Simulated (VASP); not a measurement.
# LiOs (Pm-3m) in VASP: relaxation of cell and atoms with r2SCAN

Aim: the relaxation of cell and atoms of LiOs with r2SCAN.

All numbers are computed with VASP 6.6.1; they aren't measurements. Logs are shortened: lines on timing, memory, paths and dates and some standing lists are left out, and cuts for length are marked.

## Step 1: The cell of the first run

Symmetry: Pm-3m, No. 221, cubic system. Conventional cell: a = 2.870 Å, b = 2.870 Å, c = 2.870 Å, α = 90.00°, β = 90.00°, γ = 90.00°. Within 3.3 Å of Li (site symmetry m-3m) lie 8 Os at 2.49 Å and 6 Li at 2.87 Å. Os (site symmetry m-3m) has 8 Li at 2.49 Å and 6 Os at 2.87 Å within 3.3 Å.

## Step 2: Relaxation of cell and atoms, r2SCAN

POSCAR reads:

```
LiOs
1.0
    2.8704658865      0.0000000000      0.0000000000
    0.0000000000      2.8704658865      0.0000000000
    0.0000000000      0.0000000000      2.8704658865
Li Os
1 1
Direct
    0.0000000000      0.0000000000      0.0000000000
    0.5000000000      0.5000000000      0.5000000000
```

INCAR.step1 reads:

```
SYSTEM = LiOs
ALGO     = Normal         ! electronic algorithm
EDIFF    = 1E-4           ! SCF threshold, eV
ENCUT    = 600            ! plane-wave cutoff, eV
GGA      = PE             ! functional
ISMEAR   = 0              ! smearing method
LASPH    = .True.         ! aspherical terms in the spheres
LCHARG   = .False.        ! write CHGCAR
LREAL    = .False.        ! projectors in reciprocal space
LWAVE    = .True.         ! write WAVECAR
NELM     = 100            ! most SCF steps
PREC     = Accurate       ! precision mode
SIGMA    = 0.1            ! smearing width, eV
```

INCAR.step2 reads:

```
SYSTEM = LiOs
ALGO     = Normal         ! electronic algorithm
EDIFF    = 1E-6           ! SCF threshold, eV
EDIFFG   = -0.01          ! ionic threshold
ENCUT    = 600            ! plane-wave cutoff, eV
IBRION   = 2              ! ionic algorithm
ISIF     = 3              ! what is computed and relaxed
ISMEAR   = 0              ! smearing method
ISTART   = 1            
LASPH    = .True.         ! aspherical terms in the spheres
LCHARG   = .False.        ! write CHGCAR
LMIXTAU  = .True.       
LREAL    = .False.        ! projectors in reciprocal space
LWAVE    = .False.        ! write WAVECAR
METAGGA  = R2SCAN         ! meta-GGA
NELM     = 100            ! most SCF steps
NSW      = 100            ! ionic steps
PREC     = Accurate       ! precision mode
SIGMA    = 0.1            ! smearing width, eV
```

KPOINTS reads:

```
k-points
0
Gamma
  20 20 20
  0 0 0
```

Potentials or basis: VASP PAW PBE potentials, release 64 (Li_sv, Os).

Started as:

```sh
cat potpaw_PBE.64/Li_sv/POTCAR potpaw_PBE.64/Os/POTCAR > POTCAR
cp INCAR.step1 INCAR
mpirun -np 1 vasp_std > vasp.out
cp INCAR.step2 INCAR
mpirun -np 1 vasp_std > vasp.out
```

OUTCAR:

```text
SYSTEM = LiOs
   EDIFF = 1E-6
   EDIFFG = -0.01
   ENCUT = 600
   IBRION = 2
   ISIF = 3
   ISMEAR = 0
   ISTART = 1
   LASPH = .True.
   LREAL = .False.
   METAGGA = R2SCAN
   NELM = 100
   NSW = 100
   PREC = Accurate

 ion  position               nearest neighbor table
   1  0.000  0.000  0.000-   2 2.49   2 2.49   2 2.49   2 2.49   2 2.49   2 2.49   2 2.49   2 2.49

   2  0.500  0.500  0.500-   1 2.49   1 2.49   1 2.49   1 2.49   1 2.49   1 2.49   1 2.49   1 2.49

  LATTYP: Found a simple cubic cell.
 ALAT       =     2.8704658865

  Lattice vectors:

 A1 = (   2.8704658865,   0.0000000000,   0.0000000000)
 A2 = (   0.0000000000,   2.8704658865,   0.0000000000)
 A3 = (   0.0000000000,   0.0000000000,   2.8704658865)

Analysis of symmetry for initial positions (statically):
=====================================================================
 Subroutine PRICEL returns:
 Original cell was already a primitive cell.

 Routine SETGRP: Setting up the symmetry group for a
 simple cubic supercell.

 Subroutine GETGRP returns: Found 48 space group operations
 (whereof 48 operations were pure point group operations)
 out of a pool of 48 trial point group operations.

The static configuration has the point symmetry O_h .

Analysis of symmetry for dynamics (positions and initial velocities):
=====================================================================
 Subroutine PRICEL returns:
 Original cell was already a primitive cell.

 Routine SETGRP: Setting up the symmetry group for a
 simple cubic supercell.

 Subroutine GETGRP returns: Found 48 space group operations
 (whereof 48 operations were pure point group operations)
 out of a pool of 48 trial point group operations.

The dynamic configuration has the point symmetry O_h .

 Subroutine INISYM returns: Found 48 space group operations
 (whereof 48 operations are pure point group operations),
 and found     1 'primitive' translations

----------------------------------------------------------------------------------------

                                     Primitive cell

  volume of cell :      23.6514

  direct lattice vectors                    reciprocal lattice vectors
     2.870465886  0.000000000  0.000000000     0.348375504  0.000000000  0.000000000
     0.000000000  2.870465886  0.000000000     0.000000000  0.348375504  0.000000000
     0.000000000  0.000000000  2.870465886     0.000000000  0.000000000  0.348375504

  length of vectors
     2.870465886  2.870465886  2.870465886     0.348375504  0.348375504  0.348375504

  position of ions in fractional coordinates (direct lattice)
     0.000000000  0.000000000  0.000000000
     0.500000000  0.500000000  0.500000000

  ion indices of the primitive-cell ions
   primitive index   ion index
                 1           1
                 2           2

----------------------------------------------------------------------------------------

 KPOINTS: k-points

Automatic generation of k-mesh.
 Grid dimensions read from file:
 generate k-points for:   20   20   20

 Generating k-lattice:

  Cartesian coordinates                     Fractional coordinates (reciprocal lattice)
     0.017418775  0.000000000  0.000000000     0.050000000  0.000000000  0.000000000
     0.000000000  0.017418775  0.000000000     0.000000000  0.050000000  0.000000000
     0.000000000  0.000000000  0.017418775     0.000000000  0.000000000  0.050000000

  Length of vectors
     0.017418775  0.017418775  0.017418775

  Shift w.r.t. Gamma in fractional coordinates (k-lattice)
     0.000000000  0.000000000  0.000000000

 Subroutine IBZKPT returns following result:
 ===========================================

 Found    286 irreducible k-points:

 Following reciprocal coordinates:
            Coordinates               Weight
  0.000000  0.000000  0.000000      1.000000
  0.050000  0.000000  0.000000      6.000000
  0.100000  0.000000  0.000000      6.000000
  0.150000  0.000000  0.000000      6.000000
  0.200000  0.000000  0.000000      6.000000
  0.250000  0.000000  0.000000      6.000000
[... 16 lines left out ...]
  0.150000  0.100000  0.000000     24.000000
  0.200000  0.100000  0.000000     24.000000
 [... further k-points ...]
   k-points           NKPTS =    286   k-points in BZ     NKDIM =    286   number of bands    NBANDS=      9
   number of dos      NEDOS =    301   number of ions     NIONS =      2
   total plane-waves  NPLWV =  13824
   dimension x,y,z NGX =    24 NGY =   24 NGZ =   24
   dimension x,y,z NGXF=    48 NGYF=   48 NGZF=   48
   ions per type =               1   1
   NGX,Y,Z   is equivalent  to a cutoff of  13.90, 13.90, 13.90 a.u.
   NGXF,Y,Z  is equivalent  to a cutoff of  27.80, 27.80, 27.80 a.u.
 SYSTEM =  LiOs
   PREC   = accura    normal or accurate (medium, high low for compatibility)
   ISTART =      1    job   : 0-new  1-cont  2-samecut
   ICHARG =      0    charge: 1-file 2-atom 10-const
   ISPIN  =      1    spin polarized calculation?
   LNONCOLLINEAR =      F non collinear calculations
   LSORBIT =      F    spin-orbit coupling
   LASPH  =      T    aspherical Exc in radial PAW
   ENCUT  =  600.0 eV  44.10 Ry    6.64 a.u.   5.73  5.73  5.73*2*pi/ulx,y,z
   NELM   =    100;   NELMIN=  2; NELMDL=  0     # of ELM steps
   EDIFF  = 0.1E-05   stopping-criterion for ELM
   LREAL  =      F    real-space projection
   EDIFFG = -.1E-01   stopping-criterion for IOM
   NSW    =    100    number of steps for IOM
   IBRION =      2    ionic relax: 0-MD 1-quasi-New 2-CG
   NFREE  =      1    steps in history (QN), initial steepest desc. (CG)
   ISIF   =      3    stress and relaxation
   ISYM   =      2    0-nonsym 1-usesym 2-fastsym
   POTIM  = 0.5000    time-step for ionic-motion
   TEBEG  =    0.0;   TEEND  =   0.0 temperature during run
   PSTRESS=    0.0 pullay stress
   NELECT =      11.0000    total number of electrons
   NUPDOWN=      -1.0000    fix difference up-down
   EMIN   =  10.00;   EMAX   =-10.00  energy-range for DOS
   EFERMI =   0.00;   METHOD = LEGACY
   ISMEAR =     0;   SIGMA  =   0.10  broadening in eV -4-tet -1-fermi 0-gaus
   EFERMI_NEDOS =   21; number of points for ismear=-14 and -15
   IALGO  =     38    algorithm
   IMIX   =      4    mixing-type and parameters
     AMIX     =   0.40;   BMIX     =  1.00
     AMIX_MAG =   1.60;   BMIX_MAG =  1.00
  volume/ion in A,a.u.               =      11.83        79.80
  Fermi-wavevector in a.u.,A,eV,Ry     =   1.268392  2.396912 21.889285  1.608817
  Thomas-Fermi vector in A             =   2.401489
   LORBIT       =      0    0 simple, 1 ext, 2 COOP (PROOUT), +10 PAW based schemes
   METAGGA = R2SCAN    functional components
   LHFCALC =     F    Hartree Fock is set to
   AEXX    =    0.0000 exact exchange contribution
   IVDW    =     0    specifies the selected vdW correction
   LEPSILON=     F    determine dielectric tensor
   LRPA    =     F    only Hartree local field effects (RPA)
 conjugate gradient relaxation of ions
 non-spin polarized calculation
 Gauss-broadening in eV      SIGMA  =   0.10
  energy-cutoff  :      600.00
  volume of cell :       23.65
 maximum number of plane-waves:       840
 NGX is ok and might be reduce to    24

 number of electron      10.9999990 magnetization

 Free energy of the ion-electron system (eV)
  ---------------------------------------------------
  ext. energy  EPLUGINS =         0.00000000
  ---------------------------------------------------
  free energy    TOTEN  =       -53.74859228 eV

  energy without entropy =      -53.73736892  energy(sigma->0) =      -53.74298060

 E-fermi :   5.7848     XC(G=0): -13.1323

 val. band max:        5.7804069059   @ k =   0.2000   0.1000   0.1000
 cond. band min:       5.7854875104   @ k =   0.2500   0.2000   0.0000
 fundamental gap:      0.0050806045
 Fermi energy:         5.7848428028

 k-point     1 :       0.0000    0.0000    0.0000
  band No.  band energies     occupation
      1     -40.1338      2.00000
      2      -1.9469      2.00000
      3       1.6545      2.00000
      4       1.6545      2.00000
      5       7.0280      0.00000
      6       7.0280      0.00000
      7       7.0280      0.00000
      8      15.4888      0.00000
      9      15.4888      0.00000

 k-point     2 :       0.0500    0.0000    0.0000
  band No.  band energies     occupation
      1     -40.1333      2.00000
      2      -1.8970      2.00000
      3       1.6699      2.00000
      4       1.6972      2.00000
      5       6.9480      0.00000
      6       6.9480      0.00000
      7       7.0336      0.00000
      8      15.3206      0.00000
      9      15.6184      0.00000

 k-point     3 :       0.1000    0.0000    0.0000
  band No.  band energies     occupation
      1     -40.1316      2.00000
      2      -1.7540      2.00000
      3       1.7152      2.00000
      4       1.8291      2.00000
      5       6.7267      0.00000
      6       6.7267      0.00000
      7       7.0500      0.00000
      8      14.8652      0.00000
      9      15.9891      0.00000

 k-point     4 :       0.1500    0.0000    0.0000
  band No.  band energies     occupation
      1     -40.1289      2.00000
      2      -1.5394      2.00000
      3       1.7867      2.00000
      4       2.0605      2.00000
      5       6.4089      0.00000
      6       6.4089      0.00000
      7       7.0757      0.00000
      8      14.2241      0.00000
      9      16.5565      0.00000
[... 205 lines left out ...]
 k-point    22 :       0.1000    0.1000    0.0000
  band No.  band energies     occupation
      1     -40.1294      2.00000
      2      -1.5519      2.00000
      3       1.8357      2.00000
      4       1.9383      2.00000
      5       6.4217      0.00000
      6       6.6733      0.00000
      7       6.8404      0.00000
      8      14.8677      0.00000
      9      15.7936      0.00000

 k-point    23 :       0.1500    0.1000    0.0000
  band No.  band energies     occupation
      1     -40.1269      2.00000
      2      -1.3267      2.00000
      3       1.9261      2.00000
      4       2.1436      2.00000
      5       6.1014      0.00001
      6       6.4145      0.00000
      7       6.8227      0.00000
      8      14.3672      0.00000
      9      16.1448      0.00000

 k-point    24 :       0.2000    0.1000    0.0000
  band No.  band energies     occupation
      1     -40.1238      2.00000
      2      -1.0596      2.00000
      3       2.0242      2.00000
      4       2.4707      2.00000
      5       5.7392      1.48126
      6       6.0695      0.00006
      7       6.8532      0.00000
      8      13.6560      0.00000
      9      16.7280      0.00000

 [... further k-points ...]

------------------------ aborting loop because EDIFF is reached ----------------------------------------

  FORCE on cell =-STRESS in cart. coord.  units (eV):
  Direction    XX          YY          ZZ          XY          YZ          ZX
  --------------------------------------------------------------------------------------
  -------------------------------------------------------------------------------------
  Total       -0.0184015     -0.0184015     -0.0184015      0.0000000      0.0000000     -0.0000000
  in kB       -1.2465415     -1.2465415     -1.2465415      0.0000000      0.0000000     -0.0000000
  external PRESSURE =      -1.2465415 kB  Pullay stress =       0.0000000 kB

 VOLUME and BASIS-vectors are now :
 -----------------------------------------------------------------------------
  energy-cutoff  :      600.00
  volume of cell :       23.65
      direct lattice vectors                 reciprocal lattice vectors
     2.870465886  0.000000000  0.000000000     0.348375504  0.000000000  0.000000000
     0.000000000  2.870465886  0.000000000     0.000000000  0.348375504  0.000000000
     0.000000000  0.000000000  2.870465886     0.000000000  0.000000000  0.348375504

 POSITION                                       TOTAL-FORCE (eV/Angst)
 -----------------------------------------------------------------------------------
      0.00000      0.00000      0.00000         0.000000      0.000000      0.000000
      1.43523      1.43523      1.43523         0.000000      0.000000      0.000000
 -----------------------------------------------------------------------------------
    total drift:                                0.000000     -0.000000     -0.000000

  FREE ENERGIE OF THE ION-ELECTRON SYSTEM (eV)
  ---------------------------------------------------
  free  energy   TOTEN  =       -53.7485922815 eV

  energy  without entropy=      -53.7373689232  energy(sigma->0) =      -53.74298060

 reached required accuracy - stopping structural energy minimisation
```

Run time: 66 s. Hardware: 1 thread of Intel Xeon 6975P-C (Granite Rapids), shared host; peak memory 0.22 GiB.

Results:

```yaml
Free_energy: -53.7486 eV
Pressure_after_relaxing: -0.1 GPa
Band_gap_on_the_k_mesh: zero (an odd number of electrons rules out a gap without spin polarisation)
```

Final structure:
```cif
data_structure
_symmetry_space_group_name_H-M 'P 1'
_symmetry_Int_Tables_number 1
_cell_length_a 2.8705
_cell_length_b 2.8705
_cell_length_c 2.8705
_cell_angle_alpha 90.000
_cell_angle_beta 90.000
_cell_angle_gamma 90.000
_cell_volume 23.65
loop_
_atom_site_label
_atom_site_type_symbol
_atom_site_fract_x
_atom_site_fract_y
_atom_site_fract_z
_atom_site_occupancy
Li1 Li 0.00000 0.00000 0.00000 1
Os1 Os 0.50000 0.50000 0.50000 1
```

Levels at points of the mesh, in eV from the Fermi level:
```csv
k point,band 2,band 3,band 4,band 5,band 6,band 7,band 8,band 9
"(0.00, 0.00, 0.00)",-7.73,-4.13,-4.13,1.24,1.24,1.24,9.70,9.70
"(0.50, 0.00, 0.00)",-6.16,-3.44,-1.10,-1.10,-0.29,1.48,4.03,12.89
"(0.50, 0.50, 0.00)",-4.27,-3.57,-0.50,-0.50,1.02,1.02,2.99,7.47
"(0.50, 0.50, 0.50)",-4.45,-4.45,-4.45,3.13,3.13,7.18,7.18,7.18
```

Caveat: the cutoff is under 1.25 times the usual one of these potentials, so pressure, stress and relaxed cells hold a basis-set (Pulay) error; the relaxation stopped at its first step, so nothing moved; the PAW data sets were made with another functional, which shifts forces and pressure a little; spin-orbit coupling is left out, which moves the levels of the heavy elements.
